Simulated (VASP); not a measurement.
# Zr (P6_3/mmc) in VASP: a series of runs

The runs below take Zr through elastic constants, vibrations by perturbation theory, with PBEsol, LDA.

Everything below comes from runs of VASP 6.6.1. Logs are shortened: lines on timing, memory, paths and dates and some standing lists are left out, and cuts for length are marked.

## Step 1: The cell of the first run

Symmetry: P6_3/mmc, No. 194, hexagonal system. Conventional cell: a = 3.232 Å, b = 3.232 Å, c = 5.147 Å, α = 90.00°, β = 90.00°, γ = 120.00°. Within 4.2 Å of Zr (site symmetry -6m2) lie 12 Zr at 3.18 to 3.23 Å.

## Step 2: Elastic constants, PBEsol

Input file INCAR:

```
SYSTEM = Zr
PREC = Accurate
ENCUT = 600
EDIFF = 1E-8
ISMEAR = -1
SIGMA = 0.05
LREAL = .False.
LASPH = .True.
NELM = 100
ALGO = Normal
ISIF = 3
LWAVE = .False.
LCHARG = .True.
GGA = PS
NBANDS = 19
IBRION = 6
NFREE = 2
POTIM = 0.015
NSW = 1
```

Input file KPOINTS:

```
Automatic mesh
0
Gamma
  7 7 4
  0 0 0
```

Input file POSCAR:

```
Zr
1.0
    3.2320000000      0.0000000000      0.0000000000
   -1.6160000000      2.7989941050      0.0000000000
    0.0000000000      0.0000000000      5.1470000000
Zr
2
Direct
    0.6666666667      0.3333333333      0.7500000000
    0.3333333333      0.6666666667      0.2500000000
```

Potentials or basis: VASP PAW PBE potentials, release 64 (Zr_sv).

The run is started by

```bash
$ cat potpaw_PBE.64/Zr_sv/POTCAR > POTCAR
$ mpirun -np 1 vasp_std > vasp.out
```

OUTCAR:

```text
SYSTEM = Zr
   PREC = Accurate
   ENCUT = 600
   EDIFF = 1E-8
   ISMEAR = -1
   LREAL = .False.
   LASPH = .True.
   NELM = 100
   ISIF = 3
   GGA = PS
   IBRION = 6
   NFREE = 2
   POTIM = 0.015
   NSW = 1

 ion  position               nearest neighbor table
   1  0.667  0.333  0.750-   2 3.18   2 3.18   2 3.18   2 3.18   2 3.18   2 3.18
   2  0.333  0.667  0.250-   1 3.18   1 3.18   1 3.18   1 3.18   1 3.18   1 3.18

  LATTYP: Found a hexagonal cell.
 ALAT       =     3.2320000000
 C/A-ratio  =     1.5925123762

  Lattice vectors:

 A1 = (   3.2320000000,   0.0000000000,   0.0000000000)
 A2 = (  -1.6160000000,   2.7989941050,   0.0000000000)
 A3 = (   0.0000000000,   0.0000000000,   5.1470000000)

Analysis of symmetry for initial positions (statically):
=====================================================================
 Subroutine PRICEL returns:
 Original cell was already a primitive cell.

 Routine SETGRP: Setting up the symmetry group for a
 hexagonal supercell.

 Subroutine GETGRP returns: Found 24 space group operations
 (whereof 12 operations were pure point group operations)
 out of a pool of 24 trial point group operations.

The static configuration has the point symmetry D_3d.
 The point group associated with its full space group is D_6h.

Analysis of symmetry for dynamics (positions and initial velocities):
=====================================================================
 Subroutine PRICEL returns:
 Original cell was already a primitive cell.

 Routine SETGRP: Setting up the symmetry group for a
 hexagonal supercell.

 Subroutine GETGRP returns: Found 24 space group operations
 (whereof 12 operations were pure point group operations)
 out of a pool of 24 trial point group operations.

The dynamic configuration has the point symmetry D_3d.
 The point group associated with its full space group is D_6h.
[... 347 lines left out ...]
  band No.  band energies     occupation
      1     -39.8685      2.00000
      2     -39.7122      2.00000
      3     -18.4240      2.00000
      4     -17.5446      2.00000
      5     -17.5446      2.00000
      6     -17.4057      2.00000
[... 505 lines left out ...]
      6     -17.8948      2.00000
[... 11 lines left out ...]
     18      13.4861      0.00000
     19      16.1010      0.00000

 [... further k-points ...]
[... 5 lines left out ...]
  --------------------------------------------------------------------------------------
  -------------------------------------------------------------------------------------
  Total       -0.9022411     -0.9022411     -0.9388356     -0.0000000      0.0000000      0.0000000
  in kB      -31.0460009    -31.0460009    -32.3052141     -0.0000000      0.0000000      0.0000000
  external PRESSURE =     -31.4657386 kB  Pullay stress =       0.0000000 kB
[... 17 lines left out ...]
  FREE ENERGIE OF THE ION-ELECTRON SYSTEM (eV)
  ---------------------------------------------------
  free  energy   TOTEN  =       -18.1495905174 eV

  energy  without entropy=      -18.1280640197  energy(sigma->0) =      -18.13882727

 INTERNAL STRAIN TENSORS FROM STRAINED CELLS
 ============================================

 INTERNAL STRAIN TENSOR FOR ION    1 for displacements in x,y,z  (eV/Angst):
          X           Y           Z          XY          YZ          ZX
  --------------------------------------------------------------------------------
  x     0.00000     0.00000     0.00000     3.14256    -0.00000     0.00000
  y     3.13146    -3.12964     0.00000     0.00009     0.00016    -0.00015
  z    -0.00000     0.00000     0.00000    -0.00000    -0.00118    -0.00000

 INTERNAL STRAIN TENSORS FROM DISPLACED ATOMS
 ============================================

 INTERNAL STRAIN TENSOR FOR ION    1 for displacements in x,y,z  (eV/Angst):
          X           Y           Z          XY          YZ          ZX
  --------------------------------------------------------------------------------
  x     0.00000     0.00000     0.00000     3.20721     0.00000     0.00000
  y     3.20721    -3.20721     0.00000     0.00000     0.00000     0.00000
  z     0.00000     0.00000    -0.00000     0.00000     0.00000     0.00000

 INTERNAL STRAIN TENSOR FOR ION    2 for displacements in x,y,z  (eV/Angst):
          X           Y           Z          XY          YZ          ZX
  --------------------------------------------------------------------------------
  x     0.00000     0.00000     0.00000    -3.20721     0.00000     0.00000
  y    -3.20721     3.20721     0.00000     0.00000     0.00000     0.00000
  z    -0.00000    -0.00000     0.00000     0.00000    -0.00000     0.00000

 Eigenvectors and eigenvalues of the dynamical matrix
 ----------------------------------------------------

   1 f  =    3.936503 THz    24.733778 2PiTHz  131.307608 cm-1    16.280061 meV
             X         Y         Z           dx          dy          dz
      1.616000  0.932998  3.860250    -0.000000    0.000000   -0.707107
     -0.000000  1.865996  1.286750     0.000000    0.000000    0.707107
[... 16 lines left out ...]
   5 f  =    0.000000 THz     0.000000 2PiTHz    0.000000 cm-1     0.000000 meV
             X         Y         Z           dx          dy          dz
      1.616000  0.932998  3.860250     0.000000   -0.000000    0.707107
     -0.000000  1.865996  1.286750    -0.000000    0.000000    0.707107

   6 f/i=    0.000000 THz     0.000000 2PiTHz    0.000000 cm-1     0.000000 meV
             X         Y         Z           dx          dy          dz
      1.616000  0.932998  3.860250    -0.707107   -0.000000   -0.000000
     -0.000000  1.865996  1.286750    -0.707107   -0.000000    0.000000

--------------------------------------------------------------------------------------------------------

 ELASTIC MODULI CONTR FROM IONIC RELAXATION (kBar)
 Direction    XX          YY          ZZ          XY          YZ          ZX
 --------------------------------------------------------------------------------
 XX        -832.6682    832.6682     -0.0000     -0.0000      0.0000      0.0000
 YY         832.6682   -832.6682      0.0000      0.0000     -0.0000      0.0000
 ZZ          -0.0000      0.0000     -0.0000     -0.0000      0.0000      0.0000
 XY          -0.0000      0.0000     -0.0000   -832.6682      0.0000      0.0000
 YZ           0.0000     -0.0000      0.0000      0.0000     -0.0000      0.0000
 ZX           0.0000      0.0000      0.0000      0.0000      0.0000      0.0000
 --------------------------------------------------------------------------------

 TOTAL ELASTIC MODULI (kBar)
 Direction    XX          YY          ZZ          XY          YZ          ZX
 --------------------------------------------------------------------------------
 XX         462.8880   1612.9717    669.1606     -0.0000     -0.0000      0.0000
 YY        1612.9717    462.8880    669.1606      0.0000      0.0000      0.0000
 ZZ         669.1606    669.1606   1425.8832     -0.0000     -0.0000      0.0000
 XY          -0.0000     -0.0000     -0.0000   -575.0418      0.0000     -0.0000
 YZ          -0.0000      0.0000     -0.0000      0.0000    199.9733      0.0000
 ZX           0.0000      0.0000      0.0000      0.0000      0.0000    199.9732
 --------------------------------------------------------------------------------
```

Wall time 6.2 min (1 thread of Intel Xeon 6975P-C (Granite Rapids), shared host); peak memory 0.28 GiB.

Results:

* Voigt bulk modulus: 89 GPa
* Highest phonon frequency at Γ: 131 cm⁻¹

Phonon frequencies in cm⁻¹ (negative: imaginary):
```tsv
q point	frequencies
(0.000, 0.000, 0.000)	0 0 0 50 50 131
```

Elastic tensor in Voigt notation (GPa, in the Cartesian axes of the cell as first typed):
```
 43 158  64   0   0   0
158  43  64   0   0   0
 64  64 139   0   0   0
  0   0   0  20   0   0
  0   0   0   0  20   0
  0   0   0   0   0 -58
```

Clamped-ion elastic tensor (GPa):
```
126  75  64   0   0   0
 75 126  64   0   0   0
 64  64 139   0   0   0
  0   0   0  20   0   0
  0   0   0   0  20   0
  0   0   0   0   0  26
```

Note on the elastic constants: the cell is under a tension of 3.2 GPa (a pressure of −3.2 GPa), the mean of the first three numbers on OUTCAR's first "in kB" line. That line isn't among those quoted here. With IBRION = 6, VASP's tables follow a convention in which the nine constants of the upper-left block (C11, C12, …, C33) lack the cell's pressure, while stability, moduli and sound speeds follow from the slopes of stress against strain, which include it. So 3.2 GPa was taken from those nine, and the others, such as C44, are unchanged. That makes C11 43 GPa in place of 46, and the Voigt bulk modulus 89 GPa in place of 92. The table in the OUTCAR excerpt is as VASP printed it.

Caveat: the cell is under stress, which shifts elastic constants; the elastic tensor has a negative eigenvalue, so either the cell is unstable as it stands or the mesh is too thin; the PAW data sets were made with another functional, which shifts forces and pressure a little.

## Step 3: Vibrations by perturbation theory, PBEsol

Input file INCAR:

```
PREC     = Accurate       # precision mode
ENCUT    = 520            # plane-wave cutoff, eV
EDIFF    = 1E-8           # SCF threshold, eV
ISMEAR   = -1             # smearing method
SIGMA    = 0.05           # smearing width, eV
LREAL    = F              # projectors in reciprocal space
LASPH    = T              # aspherical terms in the spheres
NELM     = 80             # most SCF steps
ALGO     = Normal         # electronic algorithm
ISIF     = 2              # what is computed and relaxed
LWAVE    = F              # write WAVECAR
LCHARG   = F              # write CHGCAR
GGA      = PS             # functional
IBRION   = 8              # ionic algorithm
NSW      = 1              # ionic steps
```

Input file KPOINTS:

```
Automatic mesh
0
Gamma
  7 7 4
```

POSCAR is that of step 2.

Potentials or basis: VASP PAW PBE potentials, release 64 (Zr_sv).

The run is started by

```bash
$ cat potpaw_PBE.64/Zr_sv/POTCAR > POTCAR
$ mpirun -np 1 vasp_std > vasp.out
```

OUTCAR:

```text
PREC = Accurate
   ENCUT = 520
   EDIFF = 1E-8
   ISMEAR = -1
   LREAL = F
   LASPH = T
   NELM = 80
   ISIF = 2
   GGA = PS
   IBRION = 8
   NSW = 1

 ion  position               nearest neighbor table
   1  0.667  0.333  0.750-   2 3.18   2 3.18   2 3.18   2 3.18   2 3.18   2 3.18
   2  0.333  0.667  0.250-   1 3.18   1 3.18   1 3.18   1 3.18   1 3.18   1 3.18

  LATTYP: Found a hexagonal cell.
 ALAT       =     3.2320000000
 C/A-ratio  =     1.5925123762

  Lattice vectors:

[... 709 lines left out ...]
               1X          1Y          1Z          2X          2Y          2Z
  1X    -0.423886    0.000000    0.000000    0.423886    0.000000    0.000000
  1Y     0.000000   -0.423886    0.000000    0.000000    0.423886    0.000000
  1Z     0.000000   -0.000000   -2.759530    0.000000    0.000000    2.759530
  2X     0.423886    0.000000    0.000000   -0.423886    0.000000    0.000000
  2Y     0.000000    0.423886    0.000000    0.000000   -0.423886    0.000000
  2Z     0.000000    0.000000    2.759530    0.000000   -0.000000   -2.759530

 Eigenvectors and eigenvalues of the dynamical matrix
 ----------------------------------------------------

   1 f  =    3.845287 THz    24.160649 2PiTHz  128.264958 cm-1    15.902821 meV
             X         Y         Z           dx          dy          dz
      1.616000  0.932998  3.860250     0.000000    0.000000    0.707107
     -0.000000  1.865996  1.286750     0.000000   -0.000000   -0.707107
[... 21 lines left out ...]
   6 f/i=    0.000000 THz     0.000000 2PiTHz    0.000001 cm-1     0.000000 meV
             X         Y         Z           dx          dy          dz
      1.616000  0.932998  3.860250    -0.010324   -0.142955   -0.692429
     -0.000000  1.865996  1.286750    -0.010324   -0.142955   -0.692429

--------------------------------------------------------------------------------------------------------

 ELASTIC MODULI CONTR FROM IONIC RELAXATION (kBar)
 Direction    XX          YY          ZZ          XY          YZ          ZX
 --------------------------------------------------------------------------------
 XX        -557.4498    557.4498     -0.0000     -0.0000     -0.0000      0.0000
 YY         557.4498   -557.4498      0.0000      0.0000     -0.0000      0.0000
 ZZ          -0.0000      0.0000     -0.0000     -0.0000      0.0000      0.0000
 XY          -0.0000      0.0000     -0.0000   -557.4498     -0.0000      0.0000
 YZ          -0.0000     -0.0000      0.0000     -0.0000     -0.0000      0.0000
 ZX           0.0000      0.0000      0.0000      0.0000      0.0000      0.0000
 --------------------------------------------------------------------------------
```

Wall time 2.9 min (1 thread of Intel Xeon Platinum 8559C (Emerald Rapids), shared host); peak memory 0.25 GiB.

Results:

```yaml
Highest_phonon_frequency_at_Γ: 128 cm⁻¹
```

Phonon frequencies in cm⁻¹ (negative: imaginary):
```
              q point      frequencies
(0.000, 0.000, 0.000)  0 0 0 50 50 128
```

Caveat: the cell wasn't relaxed at this level first, which shifts response properties; the PAW data sets were made with another functional, which shifts forces and pressure a little.

(Continued in part 2 of 2.)
